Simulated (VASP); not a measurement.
Write the native input for VASP 6.6.1 that does the following.

```yaml
Task: single point
Functional: PBE
Potentials_or_basis: VASP PAW PBE potentials, release 64 (Mg, S)
Cutoff: 600 eV
k_mesh: 8 × 8 × 8
Occupations: gaussian, width 0.05 eV
Spin: no spin polarisation
Dipole_correction: no
Further_INCAR_settings: ALGO = Normal; EDIFF = 1e-06; NBANDS = 11
```

The structure of MgS lies in POSCAR:

```
MgS
1.0
    0.0000000000      2.5236005000      2.6016500000
    2.5236005000      0.0000000000      2.6016500000
    2.5236005000      2.5236005000      0.0000000000
Mg S
1 1
Direct
    0.0000000000      0.0000000000      0.0000000000
    0.5000000000      0.5000000000      0.5000000000
```

This cell differs from its parent crystal: strain -0.030 along x and y, +0.000 along z.

One way to write it, as run:

INCAR

```
PREC = Accurate
ENCUT = 600
EDIFF = 1E-6
ISMEAR = 0
SIGMA = 0.05
LREAL = F
LASPH = T
NELM = 120
ALGO = Normal
ISIF = 2
LWAVE = F
LCHARG = F
GGA = PE
NBANDS = 11
GGA_COMPAT = F
```

KPOINTS

```
regular mesh
0
Gamma
  8 8 8
```

Potentials or basis: VASP PAW PBE potentials, release 64 (Mg, S).

The run is started by

```bash
$ cat potpaw_PBE.64/Mg/POTCAR potpaw_PBE.64/S/POTCAR > POTCAR
$ mpirun -np 1 vasp_std > vasp.out
```

It gave:

| Quantity | Value |
| --- | --- |
| Pressure | 6.5 GPa |
| Band gap on the k mesh | 2.77 eV (least direct gap 4.13 eV) |

Caveat: the cell differs from its parent crystal (strain -0.030 along x and y, +0.000 along z); the cell stands under pressure.

It took 21 s on 1 thread of Intel(R) Xeon(R) Platinum 8375C CPU @ 2.90GHz (Ice Lake), with other jobs on the host, peak memory 0.18 GiB.
